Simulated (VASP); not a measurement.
# InP (F-43m) in VASP: a series of runs

InP is run at these levels: PBE; tasks: single point.

Everything below comes from runs of VASP 6.6.1. Logs are shortened: lines on timing, memory, paths and dates and some standing lists are left out, and cuts for length are marked.

## (1) The cell of the first run

It takes space group F-43m (No. 216, cubic). The conventional cell has a = 5.861 Å, b = 5.861 Å, c = 5.861 Å, α = 90.00°, β = 90.00°, γ = 90.00°. In (site symmetry -43m) has 4 P at 2.54 Å within 3.3 Å. Within 3.3 Å of P (site symmetry -43m) lie 4 In at 2.54 Å.

## (2) Single point, PBE

Contents of INCAR:

```
PREC     = Accurate       # precision mode
ENCUT    = 500            # plane-wave cutoff, eV
EDIFF    = 1E-6           # SCF threshold, eV
ISMEAR   = 0              # smearing method
SIGMA    = 0.02           # smearing width, eV
LREAL    = False          # projectors in reciprocal space
LASPH    = True           # aspherical terms in the spheres
NELM     = 120            # most SCF steps
ALGO     = Normal         # electronic algorithm
ISIF     = 2              # what is computed and relaxed
LWAVE    = False          # write WAVECAR
LCHARG   = False          # write CHGCAR
GGA      = PE             # functional
NBANDS   = 16             # bands
GGA_COMPAT= False
```

Contents of KPOINTS:

```
regular mesh
0
Gamma
  4 4 4
```

Contents of POSCAR:

```
InP
1.0
    0.0000000000      2.9305000000      2.9305000000
    2.9305000000      0.0000000000      2.9305000000
    2.9305000000      2.9305000000      0.0000000000
In P
1 1
Direct
    0.0000000000      0.0000000000      0.0000000000
    0.2500000000      0.2500000000      0.2500000000
```

Potentials or basis: VASP PAW PBE potentials, release 64 (In_d, P).

Launch:

```console
> cat potpaw_PBE.64/In_d/POTCAR potpaw_PBE.64/P/POTCAR > POTCAR
> mpirun -np 1 vasp_std > vasp.out
```

OUTCAR:

```text
PREC = Accurate
   ENCUT = 500
   EDIFF = 1E-6
   ISMEAR = 0
   LREAL = False
   LASPH = True
   NELM = 120
   ISIF = 2
   GGA = PE

 ion  position               nearest neighbor table
   1  0.000  0.000  0.000-   2 2.54   2 2.54   2 2.54   2 2.54
   2  0.250  0.250  0.250-   1 2.54   1 2.54   1 2.54   1 2.54

  LATTYP: Found a face centered cubic cell.
 ALAT       =     5.8610000000

  Lattice vectors:

 A1 = (   0.0000000000,   2.9305000000,   2.9305000000)
 A2 = (   2.9305000000,   0.0000000000,   2.9305000000)
 A3 = (   2.9305000000,   2.9305000000,   0.0000000000)

Analysis of symmetry for initial positions (statically):
=====================================================================
 Subroutine PRICEL returns:
 Original cell was already a primitive cell.

 Routine SETGRP: Setting up the symmetry group for a
 face centered cubic supercell.

 Subroutine GETGRP returns: Found 24 space group operations
 (whereof 24 operations were pure point group operations)
 out of a pool of 48 trial point group operations.

The static configuration has the point symmetry T_d .

Analysis of symmetry for dynamics (positions and initial velocities):
=====================================================================
 Subroutine PRICEL returns:
 Original cell was already a primitive cell.

 Routine SETGRP: Setting up the symmetry group for a
 face centered cubic supercell.

 Subroutine GETGRP returns: Found 24 space group operations
 (whereof 24 operations were pure point group operations)
 out of a pool of 48 trial point group operations.

The dynamic configuration has the point symmetry T_d .

 Subroutine INISYM returns: Found 24 space group operations
 (whereof 24 operations are pure point group operations),
 and found     1 'primitive' translations

----------------------------------------------------------------------------------------

                                     Primitive cell

  volume of cell :      50.3333

  direct lattice vectors                    reciprocal lattice vectors
     0.000000000  2.930500000  2.930500000    -0.170619348  0.170619348  0.170619348
     2.930500000  0.000000000  2.930500000     0.170619348 -0.170619348  0.170619348
     2.930500000  2.930500000  0.000000000     0.170619348  0.170619348 -0.170619348

  length of vectors
     4.144352845  4.144352845  4.144352845     0.295521380  0.295521380  0.295521380

  position of ions in fractional coordinates (direct lattice)
     0.000000000  0.000000000  0.000000000
     0.250000000  0.250000000  0.250000000

  ion indices of the primitive-cell ions
   primitive index   ion index
                 1           1
                 2           2

----------------------------------------------------------------------------------------

 KPOINTS: regular mesh

Automatic generation of k-mesh.
 Grid dimensions read from file:
 generate k-points for:    4    4    4

 Generating k-lattice:

  Cartesian coordinates                     Fractional coordinates (reciprocal lattice)
    -0.042654837  0.042654837  0.042654837     0.250000000  0.000000000  0.000000000
     0.042654837 -0.042654837  0.042654837     0.000000000  0.250000000  0.000000000
     0.042654837  0.042654837 -0.042654837     0.000000000  0.000000000  0.250000000

  Length of vectors
     0.073880345  0.073880345  0.073880345

  Shift w.r.t. Gamma in fractional coordinates (k-lattice)
     0.000000000  0.000000000  0.000000000

 Subroutine IBZKPT returns following result:
 ===========================================

 Found      8 irreducible k-points:

 Following reciprocal coordinates:
            Coordinates               Weight
  0.000000  0.000000  0.000000      1.000000
  0.250000  0.000000  0.000000      8.000000
  0.500000  0.000000  0.000000      4.000000
  0.250000  0.250000  0.000000      6.000000
  0.500000  0.250000  0.000000     24.000000
 -0.250000  0.250000  0.000000     12.000000
  0.500000  0.500000  0.000000      3.000000
 -0.250000  0.500000  0.250000      6.000000
   k-points           NKPTS =      8   k-points in BZ     NKDIM =      8   number of bands    NBANDS=     16
   number of dos      NEDOS =    301   number of ions     NIONS =      2
   total plane-waves  NPLWV =  27000
   dimension x,y,z NGX =    30 NGY =   30 NGZ =   30
   dimension x,y,z NGXF=    60 NGYF=   60 NGZF=   60
   ions per type =               1   1
   NGX,Y,Z   is equivalent  to a cutoff of  12.03, 12.03, 12.03 a.u.
   NGXF,Y,Z  is equivalent  to a cutoff of  24.07, 24.07, 24.07 a.u.
 SYSTEM =  unknown system
   PREC   = accura    normal or accurate (medium, high low for compatibility)
   ISTART =      0    job   : 0-new  1-cont  2-samecut
   ICHARG =      2    charge: 1-file 2-atom 10-const
   ISPIN  =      1    spin polarized calculation?
   LNONCOLLINEAR =      F non collinear calculations
   LSORBIT =      F    spin-orbit coupling
   LASPH  =      T    aspherical Exc in radial PAW
   ENCUT  =  500.0 eV  36.75 Ry    6.06 a.u.   7.56  7.56  7.56*2*pi/ulx,y,z
   NELM   =    120;   NELMIN=  2; NELMDL= -5     # of ELM steps
   EDIFF  = 0.1E-05   stopping-criterion for ELM
   LREAL  =      F    real-space projection
   EDIFFG = 0.1E-04   stopping-criterion for IOM
   NSW    =      0    number of steps for IOM
   IBRION =     -1    ionic relax: 0-MD 1-quasi-New 2-CG
   NFREE  =      0    steps in history (QN), initial steepest desc. (CG)
   ISIF   =      2    stress and relaxation
   ISYM   =      2    0-nonsym 1-usesym 2-fastsym
   POTIM  = 0.5000    time-step for ionic-motion
   TEBEG  =    0.0;   TEEND  =   0.0 temperature during run
   PSTRESS=    0.0 pullay stress
   NELECT =      18.0000    total number of electrons
   NUPDOWN=      -1.0000    fix difference up-down
   EMIN   =  10.00;   EMAX   =-10.00  energy-range for DOS
   EFERMI =   0.00;   METHOD = LEGACY
   ISMEAR =     0;   SIGMA  =   0.02  broadening in eV -4-tet -1-fermi 0-gaus
   EFERMI_NEDOS =   21; number of points for ismear=-14 and -15
   IALGO  =     38    algorithm
   IMIX   =      4    mixing-type and parameters
     AMIX     =   0.40;   BMIX     =  1.00
     AMIX_MAG =   1.60;   BMIX_MAG =  1.00
  volume/ion in A,a.u.               =      25.17       169.83
  Fermi-wavevector in a.u.,A,eV,Ry     =   1.162021  2.195901 18.371846  1.350293
  Thomas-Fermi vector in A             =   2.298587
   LORBIT       =      0    0 simple, 1 ext, 2 COOP (PROOUT), +10 PAW based schemes
   GGA     = PE    functional components
   LHFCALC =     F    Hartree Fock is set to
   AEXX    =    0.0000 exact exchange contribution
   IVDW    =     0    specifies the selected vdW correction
   LEPSILON=     F    determine dielectric tensor
   LRPA    =     F    only Hartree local field effects (RPA)
 non-spin polarized calculation
 Gauss-broadening in eV      SIGMA  =   0.02
  energy-cutoff  :      500.00
  volume of cell :       50.33
 maximum number of plane-waves:      1298
   NGX = 15   NGY = 15   NGZ = 15

 number of electron      18.0000009 magnetization

 Free energy of the ion-electron system (eV)
  ---------------------------------------------------
  ext. energy  EPLUGINS =         0.00000000
  ---------------------------------------------------
  free energy    TOTEN  =        -8.27210927 eV

  energy without entropy =       -8.27210927  energy(sigma->0) =       -8.27210927

 E-fermi :   5.3635     XC(G=0):  -9.2629

 val. band max:        5.2338676080   @ k =   0.0000   0.0000   0.0000
 cond. band min:       5.9324731631   @ k =   0.0000   0.0000   0.0000
 fundamental gap:      0.6986055551
 Fermi energy:         5.3634670689

 k-point     1 :       0.0000    0.0000    0.0000
  band No.  band energies     occupation
      1      -9.0000      2.00000
      2      -9.0000      2.00000
      3      -9.0000      2.00000
      4      -8.8502      2.00000
      5      -8.8502      2.00000
      6      -6.2889      2.00000
[... 8 lines left out ...]
     15      14.6590      0.00000
     16      14.6590      0.00000

 k-point     2 :       0.2500    0.0000    0.0000
  band No.  band energies     occupation
      1      -9.0608      2.00000
      2      -8.9768      2.00000
      3      -8.9768      2.00000
      4      -8.8475      2.00000
      5      -8.8475      2.00000
      6      -5.6116      2.00000
[... 8 lines left out ...]
     15      13.7977      0.00000
     16      14.3528      0.00000

 k-point     3 :       0.5000    0.0000    0.0000
  band No.  band energies     occupation
      1      -9.1163      2.00000
      2      -8.9615      2.00000
      3      -8.9615      2.00000
      4      -8.8364      2.00000
      5      -8.8364      2.00000
      6      -4.5603      2.00000
[... 8 lines left out ...]
     15      15.8575      0.00000
     16      15.8575      0.00000

 k-point     4 :       0.2500    0.2500    0.0000
  band No.  band energies     occupation
      1      -9.1004      2.00000
      2      -8.9491      2.00000
      3      -8.9491      2.00000
      4      -8.8734      2.00000
      5      -8.8326      2.00000
      6      -5.3887      2.00000
[... 8 lines left out ...]
     15      15.1942      0.00000
     16      17.3328      0.00000

 k-point     5 :       0.5000    0.2500    0.0000
  band No.  band energies     occupation
      1      -9.1395      2.00000
      2      -8.9385      2.00000
      3      -8.9260      2.00000
      4      -8.8700      2.00000
      5      -8.8289      2.00000
      6      -4.3002      2.00000
[... 8 lines left out ...]
     15      15.9858      0.00000
     16      17.2021      0.00000

 k-point     6 :      -0.2500    0.2500    0.0000
  band No.  band energies     occupation
      1      -9.1109      2.00000
      2      -8.9546      2.00000
      3      -8.9467      2.00000
      4      -8.8513      2.00000
      5      -8.8449      2.00000
      6      -4.6914      2.00000
[... 8 lines left out ...]
     15      15.6118      0.00000
     16      17.0636      0.00000

 k-point     7 :       0.5000    0.5000    0.0000
  band No.  band energies     occupation
      1      -9.1823      2.00000
      2      -8.9012      2.00000
      3      -8.8958      2.00000
      4      -8.8958      2.00000
      5      -8.8151      2.00000
      6      -3.9017      2.00000
[... 8 lines left out ...]
     15      15.9789      0.00000
     16      17.0390      0.00000

 k-point     8 :      -0.2500    0.5000    0.2500
  band No.  band energies     occupation
      1      -9.1486      2.00000
      2      -8.9404      2.00000
      3      -8.9045      2.00000
      4      -8.8703      2.00000
      5      -8.8350      2.00000
      6      -3.8223      2.00000
[... 8 lines left out ...]
     15      16.5238      0.00000
     16      17.2555      0.00000

------------------------ aborting loop because EDIFF is reached ----------------------------------------

  FORCE on cell =-STRESS in cart. coord.  units (eV):
  Direction    XX          YY          ZZ          XY          YZ          ZX
  --------------------------------------------------------------------------------------
  -------------------------------------------------------------------------------------
  Total        1.0923945      1.0923945      1.0923945      0.0000000     -0.0000000     -0.0000000
  in kB       34.7724184     34.7724184     34.7724184      0.0000000     -0.0000000     -0.0000000
  external PRESSURE =      34.7724184 kB  Pullay stress =       0.0000000 kB

 VOLUME and BASIS-vectors are now :
 -----------------------------------------------------------------------------
  energy-cutoff  :      500.00
  volume of cell :       50.33
      direct lattice vectors                 reciprocal lattice vectors
     0.000000000  2.930500000  2.930500000    -0.170619348  0.170619348  0.170619348
     2.930500000  0.000000000  2.930500000     0.170619348 -0.170619348  0.170619348
     2.930500000  2.930500000  0.000000000     0.170619348  0.170619348 -0.170619348

 POSITION                                       TOTAL-FORCE (eV/Angst)
 -----------------------------------------------------------------------------------
      0.00000      0.00000      0.00000         0.000000     -0.000000     -0.000000
      1.46525      1.46525      1.46525        -0.000000      0.000000      0.000000
 -----------------------------------------------------------------------------------
    total drift:                                0.000000      0.000000      0.000000

  FREE ENERGIE OF THE ION-ELECTRON SYSTEM (eV)
  ---------------------------------------------------
  free  energy   TOTEN  =        -8.2721092665 eV

  energy  without entropy=       -8.2721092665  energy(sigma->0) =       -8.27210927
```

Run time: 7 s. Hardware: 1 thread of Intel Xeon (Emerald Rapids), shared host; peak memory 0.16 GiB.

Results:

```
Free energy            : -8.2721 eV
Pressure               : 3.5 GPa
Band gap on the k mesh : 0.70 eV
```

Caveat: the k points lie up to 0.46 Å⁻¹ apart; semilocal functionals underestimate gaps, and a narrow one can read as zero; spin-orbit coupling is left out, which moves the levels of the heavy elements.

(Part 1 of 2 ends here.)
